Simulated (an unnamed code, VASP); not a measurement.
# AlN in VASP and in the unnamed code

Contents of INCAR:

```
PREC = Accurate
ENCUT = 520
EDIFF = 1E-6
ISMEAR = 0
SIGMA = 0.05
LREAL = F
LASPH = T
NELM = 60
ALGO = Normal
ISIF = 2
LWAVE = F
LCHARG = F
GGA = PS
NBANDS = 26
```

The input KPOINTS:

```
regular mesh
0
Gamma
  6 6 6
```

The input POSCAR:

```
AlN
1.0
    4.3771405283      0.0000000000      0.0000000000
    0.0000000000     -4.3771405283      0.0000000000
    0.0000000000      0.0000000000     -4.3771405283
Al N
4 4
Direct
   -0.0814188659      0.0863577483     -0.0814188659
    0.5000000000      0.5000000000      0.0000000000
    0.5000000000      0.0000000000      0.5000000000
    0.0000000000      0.5000000000      0.5000000000
    0.7500000000      0.7500000000      0.7500000000
    0.2500000000      0.2500000000      0.7500000000
    0.2500000000      0.7500000000      0.2500000000
    0.7500000000      0.2500000000      0.2500000000
```

Input for the unnamed code:

```yaml
crystal:
  lattice:
    - [4.3771405283, 0.0, 0.0]
    - [0.0, -4.3771405283, 0.0]
    - [0.0, 0.0, -4.3771405283]
  atoms:
    - { symbol: Al, position: [-0.0814188659, 0.0863577483, -0.0814188659] }
    - { symbol: Al, position: [0.5, 0.5, 0.0] }
    - { symbol: Al, position: [0.5, 0.0, 0.5] }
    - { symbol: Al, position: [0.0, 0.5, 0.5] }
    - { symbol: "N", position: [0.75, 0.75, 0.75] }
    - { symbol: "N", position: [0.25, 0.25, 0.75] }
    - { symbol: "N", position: [0.25, 0.75, 0.25] }
    - { symbol: "N", position: [0.75, 0.25, 0.25] }
basis:
  ecutwfc: 420
kpoints:
  mp_grid: { grid: [6, 6, 6] }
hamiltonian:
  xc: pbesol
  pseudopotentials: { kind: paw, paw: { folder: soft_1 } }
scf:
  occupations: { method: gaussian, width: 0.05 }
output:
  forces: true
  stress: true
  eigenvalues: true
```

Alike in both runs: task single point; functional PBEsol; k mesh 6 × 6 × 6; occupations gaussian, width 0.05 eV; no spin polarisation.

|  | VASP | unnamed code |
| --- | --- | --- |
| version | VASP 6.6.1 | unnamed code |
| potentials or method | VASP PAW PBE potentials, release 64 (Al, N) | scalar-relativistic, plane waves, PAW |
| plane-wave cutoff (eV) | 520 | 420 |
| valence electrons in the cell | 32 | 32 |

|  | VASP | unnamed code | unnamed code less VASP |
| --- | --- | --- | --- |
| gap on the k mesh at the Fermi level (eV) | none | none | - |
| pressure (GPa) | 5.8 | 5.7 | -0.09 |
| traceless stress, the component that is largest in VASP (GPa) | 1.08 | 1.03 | -0.056 |
| rms of the force components (eV/Å) | 1.742 | 1.742 | -0.0004 |

VASP's potentials were made for PBE, not for PBEsol, and the unnamed code warns of the same on its side. Atom by atom the forces differ by 0.010 eV/Å (rms over components). A gap of «none» marks a metal or a gap that the smearing closes.

Run times:

- unnamed code: 12 s of wall time on 2 threads of an Intel Xeon at 2.5 GHz (Skylake/Cascade Lake), started by `dft run input.yaml --threads 2 --pin off --max-ram 4096MiB --backend cpu --events-out ev --progress --plain --runs-dir out`.

Each time is that of a single run on a host shared with other jobs, which can slow it. A run may also have computed things that aren't shown. The unnamed code was a development build.
